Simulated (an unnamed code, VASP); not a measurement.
**Li2S: VASP beside the unnamed code**

INCAR

```
SYSTEM = Li2S
PREC     = Accurate       ! precision mode
ENCUT    = 750            ! plane-wave cutoff, eV
EDIFF    = 1E-6           ! SCF threshold, eV
ISMEAR   = -1             ! smearing method
SIGMA    = 0.02           ! smearing width, eV
LREAL    = .FALSE.        ! projectors in reciprocal space
LASPH    = .TRUE.         ! aspherical terms in the spheres
NELM     = 120            ! most SCF steps
ALGO     = Normal         ! electronic algorithm
ISIF     = 2              ! what is computed and relaxed
LWAVE    = .FALSE.        ! write WAVECAR
LCHARG   = .FALSE.        ! write CHGCAR
GGA      = PE             ! functional
NBANDS   = 13             ! bands
GGA_COMPAT= .FALSE.
```

Contents of KPOINTS:

```
Automatic mesh
0
G
  8 8 8
  0 0 0
```

The input POSCAR:

```
Li2S
1.0
    0.0000000000      2.9198410873      2.9198410873
    2.9198410873      0.0000000000      2.9198410873
    2.9198410873      2.9198410873      0.0000000000
Li S
2 1
Direct
    0.2500000000      0.2500000000      0.2500000000
    0.7500000000      0.7500000000      0.7500000000
    0.0000000000      0.0000000000      0.0000000000
```

Input for the unnamed code:

```yaml
crystal:
  lattice:
    - [0.0, 2.9198410873, 2.9198410873]
    - [2.9198410873, 0.0, 2.9198410873]
    - [2.9198410873, 2.9198410873, 0.0]
  atoms:
    - { symbol: Li, position: [0.25, 0.25, 0.25] }
    - { symbol: Li, position: [0.75, 0.75, 0.75] }
    - { symbol: S, position: [0.0, 0.0, 0.0] }
kpoints:
  mp_grid: { grid: [8, 8, 8] }
  band_path:
    path:
      - [0.0, 0.0, 0.0]
      - [0.5, 0.0, 0.5]
      - [0.625, 0.25, 0.625]
      - [0.375, 0.375, 0.75]
      - [0.5, 0.5, 0.5]
      - [0.5, 0.25, 0.75]
      - [0.0, 0.5, 0.5]
    npoints: 1
hamiltonian:
  xc: pbe
scf:
  occupations: { method: fermi_dirac, width: 0.02 }
  n_extra_bands: 4
output:
  forces: true
  stress: true
  eigenvalues: true
  write_density: true
  write_potential: true
  elf: true
  volumetric_format: npy
```

Change from the starting cell: hydrostatic strain +2.6%.

Alike in both runs: task single point; functional PBE; k mesh 8 × 8 × 8; occupations fermi-dirac, width 0.02 eV; no spin polarisation.

|  | VASP | unnamed code |
| --- | --- | --- |
| version | VASP 6.6.1 | unnamed code |
| potentials or method | VASP PAW PBE potentials, release 64 (Li_sv, S) | plane waves, PAW |
| plane-wave cutoff (eV) | 750 | 420 |
| valence electrons in the cell | 12 | 12 |

|  | VASP | unnamed code | unnamed code less VASP |
| --- | --- | --- | --- |
| gap on the k mesh at the Fermi level (eV) | 3.42 | 3.43 | +0.005 |
| pressure (GPa) | -2.7 | -2.5 | +0.23 |

How long it took:

- unnamed code: 0.8 s of wall time on 4 threads of an Arm Neoverse N1, started by `dft run input.yaml --threads 4 --pin off --max-ram 3686MiB --backend cpu --events-out ev --progress --plain --runs-dir out`.

Each time is that of a single run on a host shared with other jobs, which can slow it. A time includes anything else that the run computed. The unnamed code was a development build. These times show the scale of the cost.
